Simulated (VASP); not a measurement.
Input of a VASP 6.6.1 run:

The input INCAR:

```
ALGO = Normal ; EDIFF = 1E-6
ENCUT = 500 ; GGA = PE
GGA_COMPAT = F ; ISIF = 2
ISMEAR = 1 ; LASPH = T
LCHARG = T ; LELF = T
LREAL = F ; LVHAR = T
LWAVE = F ; NBANDS = 16
NELM = 120 ; PREC = Accurate
SIGMA = 0.5
```

KPOINTS

```
k-points
0
Gamma
  6 6 6
```

File POSCAR:

```
GaSb
1.0
    0.0000000000      3.0658848221      3.0658848221
    3.0658848221      0.0000000000      3.0658848221
    3.0658848221      3.0658848221      0.0000000000
Ga Sb
1 1
Direct
    0.0000000000      0.0000000000      0.0000000000
    0.2500000000      0.2500000000      0.2500000000
```

Potentials or basis: VASP PAW PBE potentials, release 64 (Ga_d, Sb).

Command:

```console
$ cat potpaw_PBE.64/Ga_d/POTCAR potpaw_PBE.64/Sb/POTCAR > POTCAR
$ mpirun -np 1 vasp_std > vasp.out
```

Q: What does it give for the band gap on the k mesh?

A: Zero (filled and empty bands touch).

Q: What does it give for the pressure?

A: 2.1 GPa.

Caveat: semilocal functionals underestimate gaps, and a narrow one can read as zero; spin-orbit coupling is left out, which moves the levels of the heavy elements.

Cost: the PBE single point behind this (2 atoms in its input) took 24 s (wall time) on one MPI rank of Intel Xeon 8481C. The host was shared, so the time is rough.
